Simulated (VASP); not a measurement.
A run of VASP 6.6.1 is set up as follows.

Contents of INCAR:

```
SYSTEM = Ge3Te4Pb8Se8
ALGO = Normal
EDIFF = 1E-6
ENCUT = 410
GGA = PE
GGA_COMPAT = .False.
ISIF = 2
ISMEAR = 0
LASPH = .True.
LCHARG = .False.
LREAL = .False.
LWAVE = .False.
NBANDS = 130
NELECT = 228.0
NELM = 120
PREC = Accurate
SIGMA = 0.05
```

KPOINTS

```
k-points
0
Gamma
  3 3 2
  0 0 0
```

File POSCAR:

```
Ge3Te4Pb8Se8
1.0
    4.3318520554     -7.5029878507      0.0000000000
   -8.6637041107      0.0000000000      0.0000000000
    0.0000000000      0.0000000000    -10.9170093846
Ge Te Pb Se
3 4 8 8
Direct
    0.8387061428      0.0107457420      1.0051707948
    0.4946269505      0.4946270922      1.0051707948
    1.0000001532      0.4946270861      1.0051707948
    0.3333333400      0.1644947352      0.1353024393
    0.8311614152      0.1644946857      0.1353024393
    0.3347812965      0.6695625766      0.1362613100
    0.8340573282      0.6681146860      0.1372206387
    0.3333333400      0.1643436451      0.6930514332
    0.8310102754      0.1643436285      0.6930514332
    0.3348820563      0.6697640466      0.6894183869
    0.8341077081      0.6682153633      0.6857854323
    0.1672714957      0.3345428624      0.3293289282
    0.6678760648      0.3357521525      0.3400865447
    0.1648527260      0.8315192356      0.3508438864
    0.6666665467      0.8315191468      0.3508438864
    0.1674951399      0.3349902223      0.8378527193
    0.6683232200      0.3366465748      0.8348663704
    0.1641817932      0.8308482315      0.8318797466
    0.6666664134      0.8308482355      0.8318797466
    0.0000000000      0.4987583769      0.4922207915
    0.4987583713      0.4987584318      0.4922207915
    0.0008276703      1.0016554391      0.4945069487
    0.5004138451      1.0008277790      0.4967932892
```

Potentials or basis: VASP PAW PBE potentials, release 64 (Ge_d, Te, Pb_d, Se).

The run is started by

```bash
$ cat potpaw_PBE.64/Ge_d/POTCAR potpaw_PBE.64/Te/POTCAR potpaw_PBE.64/Pb_d/POTCAR potpaw_PBE.64/Se/POTCAR > POTCAR
$ mpirun -np 1 vasp_std > vasp.out
```

(1) What does it give for the largest force?

## Answers

(1) 17.387 eV/Å.

Caveat: the cell carries a net charge on a neutralising background, which shifts energy and pressure.

The PBE single point behind this (23 atoms in its input) took 40 min on one MPI rank of Intel Xeon 8259CL. The host was shared with other jobs.
